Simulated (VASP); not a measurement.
A run of VASP 6.6.1 is set up as follows.

INCAR

```
PREC = Accurate
ENCUT = 600
EDIFF = 1E-6
ISMEAR = -1
SIGMA = 0.05
LREAL = False
LASPH = True
NELM = 200
ALGO = Normal
ISIF = 2
LWAVE = False
LCHARG = False
ISPIN = 2
MAGMOM = 4.5 0
LORBIT = 11
LMAXMIX = 4
GGA = PE
NBANDS = 20
GGA_COMPAT = False
```

File KPOINTS:

```
Automatic mesh
0
Gamma
  8 8 8
```

The input POSCAR:

```
MnO
1.0
    0.0000000000      2.2225000000      2.2225000000
    2.2225000000      0.0000000000      2.2225000000
    2.2225000000      2.2225000000      0.0000000000
Mn O
1 1
Direct
    0.0000000000      0.0000000000      0.0000000000
    0.5000000000      0.5000000000      0.5000000000
```

Potentials or basis: VASP PAW PBE potentials, release 64 (Mn_pv, O).

Run with:

```sh
$ cat potpaw_PBE.64/Mn_pv/POTCAR potpaw_PBE.64/O/POTCAR > POTCAR
$ mpirun -np 1 vasp_std > vasp.out
```

Q: Estimate the site moments.

A: Mn +4.34; O +0.20 μB.

Q: Estimate the pressure.

A: 0.2 GPa.

Q: Estimate the net moment.

A: 4.78 μB per cell.

Caveat: a cell with one magnetic atom can't hold antiferromagnetic order, which such compounds often take.

Run time: the PBE single point behind this (2 atoms in its input) took 56 s of wall time on one MPI rank of Intel Xeon 8481C. The host was shared with other jobs.
